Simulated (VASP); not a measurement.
Set up this calculation in VASP 6.6.1, as the native input.

```
Task                   : single point
Functional             : PBE
Dispersion             : D3(BJ)
Potentials or basis    : VASP PAW PBE potentials, release 64 (Hf_pv, C)
Cutoff                 : 600 eV
k mesh                 : 16 × 16 × 16
Occupations            : gaussian, width 0.1 eV
Spin                   : no spin polarisation
Dipole correction      : no
Further INCAR settings : ALGO = Normal; EDIFF = 1e-06; NBANDS = 14
```

The structure of HfC lies in POSCAR:

```
HfC
1.0
    0.0000000000      2.3100000000      2.3100000000
    2.3100000000      0.0000000000      2.3100000000
    2.3100000000      2.3100000000      0.0000000000
Hf C
1 1
Direct
    0.0000000000      0.0000000000      0.0000000000
    0.5000000000      0.5000000000      0.5000000000
```

One way to write it, as run:

INCAR

```
  ALGO = Normal
  EDIFF = 1E-6
  ENCUT = 600
  GGA = PE
  GGA_COMPAT = False
  ISIF = 2
  ISMEAR = 0
  IVDW = 12
  LASPH = True
  LCHARG = True
  LELF = True
  LREAL = False
  LVHAR = True
  LWAVE = False
  NBANDS = 14
  NELM = 120
  PREC = Accurate
  SIGMA = 0.1
```

KPOINTS

```
k-points
0
Gamma
  16 16 16
```

Potentials or basis: VASP PAW PBE potentials, release 64 (Hf_pv, C).

Launch:

```console
$ cat potpaw_PBE.64/Hf_pv/POTCAR potpaw_PBE.64/C/POTCAR > POTCAR
$ mpirun -np 1 vasp_std > vasp.out
```

Results of the run:

The pressure is -0.7 GPa. The band gap on the k mesh is zero (bands 7 and 8 overlap by 1.44 eV) and the dispersion energy per atom is -0.365 eV.

Caveat: spin-orbit coupling is left out, which moves the levels of the heavy elements.

Run time: 34 s on 1 thread of Intel Xeon 8481C, on a shared host, peak memory 0.22 GiB.
